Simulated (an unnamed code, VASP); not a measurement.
**Two plane-wave programs on TiC**

```xyz
2
Lattice="0.0000 2.2662 1.9263 2.2662 0.0000 1.9263 2.2662 2.2662 0.0000" Properties=species:S:1:pos:R:3 pbc="T T T"
Ti    0.0000    0.0000    0.0000
C     2.2662    2.2662    1.9263
```

Alike in both runs: task single point; functional PBEsol; k mesh 26 × 26 × 26; occupations gaussian, width 0.15 eV; no spin polarisation.

|  | VASP | unnamed code |
| --- | --- | --- |
| version | VASP 6.6.1 | unnamed code |
| potentials or method | VASP PAW PBE potentials, release 64 (Ti_sv, C) | scalar-relativistic, plane waves, PAW |
| plane-wave cutoff (eV) | 520 | 420 |
| valence electrons in the cell | 16 | 16 |

```csv
,VASP,unnamed code,unnamed code less VASP
gap on the k mesh at the Fermi level (eV),none,none,-
pressure (GPa),13.8,13.6,-0.19
"traceless stress, the component that is largest in VASP (GPa)",62.97,62.99,+0.024
```

VASP's potentials were made for PBE, not for PBEsol. A gap of «none» marks a metal or a gap that the smearing closes.

Run times:

|  | VASP | unnamed code |
| --- | --- | --- |
| wall time | not given | 17 s |
| run on | 1 core | 1 thread |
| processor | Intel Xeon Platinum 8488C (Sapphire Rapids) | Intel Xeon Platinum 8488C (Sapphire Rapids) |
| launch command | `mpirun -np 1 vasp_std > vasp.out` | `dft run input.yaml --threads 1 --pin off --max-ram 2560MiB --backend cpu --events-out ev --progress --plain --runs-dir out` |

Each time is that of a single run on a host shared with other jobs, which can slow it. A time includes anything else that the run computed. The unnamed code was a development build.
